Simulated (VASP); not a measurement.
# Al (Fm-3m) in VASP: notebook

The runs below take Al through relaxation of cell and atoms, with PBEsol.

Program: VASP 6.6.1. These are calculated values, not measurements. Logs are shortened: lines on timing, memory, paths and dates and some standing lists are left out, and cuts for length are marked.

### Step 1. The cell of the first run

Symmetry: Fm-3m, No. 225, cubic system. The conventional cell has a = 4.014 Å, b = 4.014 Å, c = 4.014 Å, α = 90.00°, β = 90.00°, γ = 90.00°. Al (site symmetry m-3m) has 12 Al at 2.84 Å within 3.7 Å.

### Step 2. Relaxation of cell and atoms, PBEsol, target pressure 15 GPa, at which the enthalpy is minimised

File INCAR:

```
  ALGO = Normal
  EDIFF = 1E-6
  EDIFFG = -0.002
  ENCUT = 600
  GGA = PS
  IBRION = 2
  ISIF = 3
  ISMEAR = -1
  LASPH = True
  LCHARG = False
  LREAL = False
  LWAVE = False
  NELM = 80
  NSW = 100
  PREC = Accurate
  PSTRESS = 150.0
  SIGMA = 0.05
```

File KPOINTS:

```
k-points
0
Gamma
  24 24 24
```

File POSCAR:

```
Al
1.0
    0.0000000000      2.0072119613      2.0072119613
    2.0072119613      0.0000000000      2.0072119613
    2.0072119613      2.0072119613      0.0000000000
Al
1
Direct
    0.0000000000      0.0000000000      0.0000000000
```

Potentials or basis: VASP PAW PBE potentials, release 64 (Al).

The run is started by

```bash
cat potpaw_PBE.64/Al/POTCAR > POTCAR
mpirun -np 1 vasp_std > vasp.out
```

OUTCAR:

```text
EDIFF = 1E-6
   EDIFFG = -0.002
   ENCUT = 600
   GGA = PS
   IBRION = 2
   ISIF = 3
   ISMEAR = -1
   LASPH = True
   LREAL = False
   NELM = 80
   NSW = 100
   PREC = Accurate
   PSTRESS = 150.0

 ion  position               nearest neighbor table
   1  0.000  0.000  0.000-

  LATTYP: Found a face centered cubic cell.
 ALAT       =     4.0144239226

  Lattice vectors:

 A1 = (   0.0000000000,   2.0072119613,   2.0072119613)
 A2 = (   2.0072119613,   0.0000000000,   2.0072119613)
 A3 = (   2.0072119613,   2.0072119613,   0.0000000000)

Analysis of symmetry for initial positions (statically):
=====================================================================
 Subroutine PRICEL returns:
 Original cell was already a primitive cell.

 Routine SETGRP: Setting up the symmetry group for a
 face centered cubic supercell.

 Subroutine GETGRP returns: Found 48 space group operations
 (whereof 48 operations were pure point group operations)
 out of a pool of 48 trial point group operations.

The static configuration has the point symmetry O_h .

Analysis of symmetry for dynamics (positions and initial velocities):
=====================================================================
 Subroutine PRICEL returns:
 Original cell was already a primitive cell.

 Routine SETGRP: Setting up the symmetry group for a
 face centered cubic supercell.

 Subroutine GETGRP returns: Found 48 space group operations
 (whereof 48 operations were pure point group operations)
 out of a pool of 48 trial point group operations.

The dynamic configuration has the point symmetry O_h .

 Subroutine INISYM returns: Found 48 space group operations
 (whereof 48 operations are pure point group operations),
 and found     1 'primitive' translations

----------------------------------------------------------------------------------------

                                     Primitive cell

  volume of cell :      16.1737

  direct lattice vectors                    reciprocal lattice vectors
     0.000000000  2.007211961  2.007211961    -0.249101744  0.249101744  0.249101744
     2.007211961  0.000000000  2.007211961     0.249101744 -0.249101744  0.249101744
     2.007211961  2.007211961  0.000000000     0.249101744  0.249101744 -0.249101744

  length of vectors
     2.838626378  2.838626378  2.838626378     0.431456877  0.431456877  0.431456877

  position of ions in fractional coordinates (direct lattice)
[... 75 lines left out ...]
   ENCUT  =  600.0 eV  44.10 Ry    6.64 a.u.   5.67  5.67  5.67*2*pi/ulx,y,z
   NELM   =     80;   NELMIN=  2; NELMDL= -5     # of ELM steps
   EDIFF  = 0.1E-05   stopping-criterion for ELM
   LREAL  =      F    real-space projection
   EDIFFG = -.2E-02   stopping-criterion for IOM
   NSW    =    100    number of steps for IOM
   IBRION =      2    ionic relax: 0-MD 1-quasi-New 2-CG
   NFREE  =      1    steps in history (QN), initial steepest desc. (CG)
   ISIF   =      3    stress and relaxation
   ISYM   =      2    0-nonsym 1-usesym 2-fastsym
   POTIM  = 0.5000    time-step for ionic-motion
   TEBEG  =    0.0;   TEEND  =   0.0 temperature during run
   PSTRESS=  150.0 pullay stress
   NELECT =       3.0000    total number of electrons
   NUPDOWN=      -1.0000    fix difference up-down
   EMIN   =  10.00;   EMAX   =-10.00  energy-range for DOS
   EFERMI =   0.00;   METHOD = LEGACY
   ISMEAR =    -1;   SIGMA  =   0.05  broadening in eV -4-tet -1-fermi 0-gaus
   EFERMI_NEDOS =   21; number of points for ismear=-14 and -15
   IALGO  =     38    algorithm
   IMIX   =      4    mixing-type and parameters
     AMIX     =   0.40;   BMIX     =  1.00
     AMIX_MAG =   1.60;   BMIX_MAG =  1.00
  volume/ion in A,a.u.               =      16.17       109.15
  Fermi-wavevector in a.u.,A,eV,Ry     =   0.933638  1.764321 11.859934  0.871681
  Thomas-Fermi vector in A             =   2.060361
   LORBIT       =      0    0 simple, 1 ext, 2 COOP (PROOUT), +10 PAW based schemes
   GGA     = PS    functional components
   LHFCALC =     F    Hartree Fock is set to
   AEXX    =    0.0000 exact exchange contribution
   IVDW    =     0    specifies the selected vdW correction
   LEPSILON=     F    determine dielectric tensor
   LRPA    =     F    only Hartree local field effects (RPA)
 conjugate gradient relaxation of ions
 non-spin polarized calculation
  energy-cutoff  :      600.00
  volume of cell :       16.17
 maximum number of plane-waves:       560
   NGX = 11   NGY = 11   NGZ = 11

--------------------------------------- Ionic step        1  -------------------------------------------

 number of electron       3.0000000 magnetization

 Free energy of the ion-electron system (eV)
  ---------------------------------------------------
  ext. energy  EPLUGINS =         0.00000000
  ---------------------------------------------------
  free energy    TOTEN  =        -4.09258258 eV

  energy without entropy =       -4.08881077  energy(sigma->0) =       -4.09069668

------------------------ aborting loop because EDIFF is reached ----------------------------------------

  FORCE on cell =-STRESS in cart. coord.  units (eV):
  Direction    XX          YY          ZZ          XY          YZ          ZX
  --------------------------------------------------------------------------------------
  -------------------------------------------------------------------------------------
  Total        0.0029257      0.0029257      0.0029257      0.0000000      0.0000000     -0.0000000
  in kB        0.2898252      0.2898252      0.2898252      0.0000000      0.0000000     -0.0000000
  external PRESSURE =    -149.7101748 kB  Pullay stress =     150.0000000 kB
[... 24 lines left out ...]
--------------------------------------- Ionic step        2  -------------------------------------------

 number of electron       3.0000000 magnetization

 E-fermi :  10.7713     XC(G=0): -11.1945

 val. band max:       10.7486597167   @ k =  -0.2500   0.2917   0.1250
 cond. band min:      10.7867691971   @ k =  -0.3750   0.4167   0.1667
 fundamental gap:      0.0381094804
 Fermi energy:        10.7713423084

 k-point     1 :       0.0000    0.0000    0.0000
  band No.  band energies     occupation
      1      -2.1680      2.00000
      2      24.8234      0.00000
      3      24.8234      0.00000
      4      24.8234      0.00000
      5      28.3955      0.00000
[... 331 lines left out ...]
--------------------------------------- Ionic step        6  -------------------------------------------

 number of electron       3.0000000 magnetization

 Free energy of the ion-electron system (eV)
  ---------------------------------------------------
  ext. energy  EPLUGINS =         0.00000000
  ---------------------------------------------------
  free energy    TOTEN  =        -4.00845153 eV

  energy without entropy =       -4.00589630  energy(sigma->0) =       -4.00717392

 E-fermi :   9.6682     XC(G=0): -10.8335

 val. band max:        9.6527906249   @ k =  -0.2500   0.2917   0.1250
 cond. band min:       9.6828786587   @ k =  -0.3750   0.4167   0.2083
 fundamental gap:      0.0300880338
 Fermi energy:         9.6682402252

 k-point     1 :       0.0000    0.0000    0.0000
  band No.  band energies     occupation
      1      -2.5847      2.00000
      2      23.1342      0.00000
      3      23.1342      0.00000
      4      23.1342      0.00000
      5      25.8757      0.00000
[... 216 lines left out ...]
  energy  without entropy=       -4.0058963020  energy(sigma->0) =       -4.00717392

  enthalpy is  TOTEN    =        -2.6846534257 eV   P V=        1.3237981072

 reached required accuracy - stopping structural energy minimisation
```

OSZICAR:

```text
N       E                     dE             d eps       ncg     rms          rms(c)
DAV:   1    -0.172812947892E+01   -0.17281E+01   -0.98057E+02  4205   0.382E+02
DAV:   2    -0.409973587015E+01   -0.23716E+01   -0.22351E+01  5110   0.330E+01
DAV:   3    -0.412144288206E+01   -0.21707E-01   -0.21609E-01  5595   0.382E+00
DAV:   4    -0.412150752417E+01   -0.64642E-04   -0.64640E-04  5470   0.204E-01
[... 30 lines left out ...]
DAV:   4    -0.400986278574E+01    0.21738E-06   -0.46467E-08  2125   0.169E-03
   5 F= -.26846459E+01 E0= -.26833651E+01  d E =-.741025E-05
       N       E                     dE             d eps       ncg     rms          rms(c)
DAV:   1    -0.400845160405E+01    0.14114E-02   -0.48086E-05  5115   0.478E-02    0.676E-03
DAV:   2    -0.400845153295E+01    0.71098E-07   -0.25900E-07  2675   0.475E-03
   6 F= -.26846534E+01 E0= -.26833758E+01  d E =-.149531E-04
```

CONTCAR:

```text
Al
   1.00000000000000
     0.0000000000000000    1.9192742111350747    1.9192742111350747
     1.9192742111350747   -0.0000000000000000    1.9192742111350747
     1.9192742111350747    1.9192742111350747    0.0000000000000000
  Al
     1
Direct
     0.0000000000000000    0.0000000000000000    0.0000000000000000

  0.00000000E+00  0.00000000E+00  0.00000000E+00
```

Wall time 3.3 min (1 thread of Intel Xeon 8259CL, shared host); peak memory 0.14 GiB.

What came out:

| Property | Result |
| --- | --- |
| Free energy | -4.0085 eV |
| Relaxed volume | 14.14 Å³/atom |
| Relaxed cell | a = 2.714 Å, b = 2.714 Å, c = 2.714 Å, α = 60.00°, β = 60.00°, γ = 60.00° |
| Space group after relaxing (to 0.1 Å) | Fm-3m (No. 225) |
| Energy change on relaxing (the run minimises the enthalpy) | +84.1 meV/atom |
| Ionic steps | 6 |
| Pressure after relaxing | 15.0 GPa |
| Band gap on the k mesh | zero (an odd number of electrons rules out a gap without spin polarisation) |

The path:
```tsv
step	energy change (eV)	largest force (eV/Å)	pressure (GPa)	volume (Å³)
1	0.0000	0.0000	0.03	16.17
2	0.2597	0.0000	31.09	12.89
3	0.0826	0.0000	14.83	14.16
4	0.0862	0.0000	15.22	14.12
5	0.0827	0.0000	14.85	14.15
6	0.0841	0.0000	15.00	14.14
```

Final structure:
```cif
data_structure
_symmetry_space_group_name_H-M 'P 1'
_symmetry_Int_Tables_number 1
_cell_length_a 2.7143
_cell_length_b 2.7143
_cell_length_c 2.7143
_cell_angle_alpha 60.000
_cell_angle_beta 60.000
_cell_angle_gamma 60.000
_cell_volume 14.14
loop_
_atom_site_label
_atom_site_type_symbol
_atom_site_fract_x
_atom_site_fract_y
_atom_site_fract_z
_atom_site_occupancy
Al1 Al 0.00000 0.00000 0.00000 1
```

Levels at points of the mesh, in eV from the Fermi level:
```tsv
k point	band 1	band 2	band 3	band 4	band 5
(0.00, 0.00, 0.00)	-12.25	13.47	13.47	13.47	16.21
(0.50, 0.00, 0.00)	-5.24	-4.61	12.15	12.15	13.14
(0.50, 0.50, 0.00)	-3.30	-1.70	5.26	6.35	6.35
```

Caveat: the cell is relaxed towards a set pressure, so the run minimises the enthalpy, not the energy; the PAW data sets were made with another functional, which shifts forces and pressure a little.

### Step 3. Relaxation of cell and atoms, PBEsol

This run uses another cell than the first one, of 16.60 Å³/atom.

File INCAR:

```
PREC = Accurate
ENCUT = 600
EDIFF = 1E-6
ISMEAR = -1
SIGMA = 0.05
LREAL = False
LASPH = True
NELM = 80
ALGO = Normal
ISIF = 3
LWAVE = False
LCHARG = False
GGA = PS
IBRION = 2
NSW = 100
EDIFFG = -0.002
```

File KPOINTS:

```
Automatic mesh
0
Gamma
  24 24 24
```

File POSCAR:

```
Al
1.0
    0.0000000000      2.0248050000      2.0248050000
    2.0248050000      0.0000000000      2.0248050000
    2.0248050000      2.0248050000      0.0000000000
Al
1
Direct
    0.0000000000      0.0000000000      0.0000000000
```

Potentials or basis: VASP PAW PBE potentials, release 64 (Al).

The run is started by

```bash
cat potpaw_PBE.64/Al/POTCAR > POTCAR
mpirun -np 1 vasp_std > vasp.out
```

Run time: 2.2 min. Hardware: 1 thread of Intel Xeon 8259CL, shared host; peak memory 0.14 GiB.

It converged, with:

| Item | Value |
| --- | --- |
| Free energy | -4.0926 eV |
| Relaxed volume | 16.18 Å³/atom |
| Relaxed cell | a = 2.839 Å, b = 2.839 Å, c = 2.839 Å, α = 60.00°, β = 60.00°, γ = 60.00° |
| Space group after relaxing (to 0.1 Å) | Fm-3m (No. 225) |
| Energy gained by relaxing | 2.7 meV/atom |
| Ionic steps | 3 |
| Pressure after relaxing | 0.0 GPa |
| Band gap on the k mesh | zero (an odd number of electrons rules out a gap without spin polarisation) |

The path:
```tsv
step	energy change (eV)	largest force (eV/Å)	pressure (GPa)	volume (Å³)
1	0.0000	0.0000	-1.99	16.60
2	-0.0026	0.0000	0.34	16.11
3	-0.0027	0.0000	0.00	16.18
```

Final structure:
```
CELL_PARAMETERS angstrom
0.00000 2.00743 2.00743
2.00743 0.00000 2.00743
2.00743 2.00743 0.00000
ATOMIC_POSITIONS crystal
Al 0.00000 0.00000 0.00000
```

Levels at points of the mesh, in eV from the Fermi level:
```csv
k point,band 1,band 2,band 3,band 4,band 5
"(0.00, 0.00, 0.00)",-11.28,12.69,12.69,12.69,14.33
"(0.50, 0.00, 0.00)",-4.68,-4.41,11.52,11.52,11.59
"(0.50, 0.50, 0.00)",-2.98,-1.62,5.25,5.67,5.67
```

Caveat: the PAW data sets were made with another functional, which shifts forces and pressure a little.

The gap in the log of VASP goes by the Fermi energy; the results here count the filled bands.